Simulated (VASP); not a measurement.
Runs of VASP 6.6.1 on Ni. It takes space group Fm-3m (No. 225, cubic). The conventional cell has a = 3.546 Å, b = 3.546 Å, c = 3.546 Å, α = 90.00°, β = 90.00°, γ = 90.00°. Within 3.3 Å of Ni (site symmetry m-3m) lie 12 Ni at 2.51 Å. 

```csv
k mesh,smearing,gap on the mesh (eV),pressure (GPa),moment (μB)
13 × 13 × 13,methfessel-paxton 0.3 eV,none,-20.5,0.64
13 × 13 × 13,fermi-dirac 0.05 eV,none,-20.5,0.62
7 × 7 × 7,fermi-dirac 0.05 eV,none,-21.3,(b)
13 × 13 × 13,gaussian 0.3 eV,none,(a),0.59
```

Alike in all rows: task single point; level LDA; potentials or basis VASP PAW LDA potentials, release 64 (Ni); spin collinear, ferromagnetic start; cell as given; cutoff (eV) 600.

Fill in the values left out.

(a) -20.2; (b) 0.44.

Caveats: some runs use coarse meshes; the cell stands under tension (at least some runs); so wide a smearing shifts energies and pressures (at least some runs).

A gap of «none» marks levels without a gap at the run's occupations.

Run times: 4 timed runs behind this (LDA single point) took 6.7 to 32 s of wall time each, on one MPI rank of Intel Xeon (Emerald Rapids) or Intel Xeon 8481C. Launch command: `mpirun -np 1 vasp_std > vasp.out`. The hosts were shared with other jobs, which can slow a run.
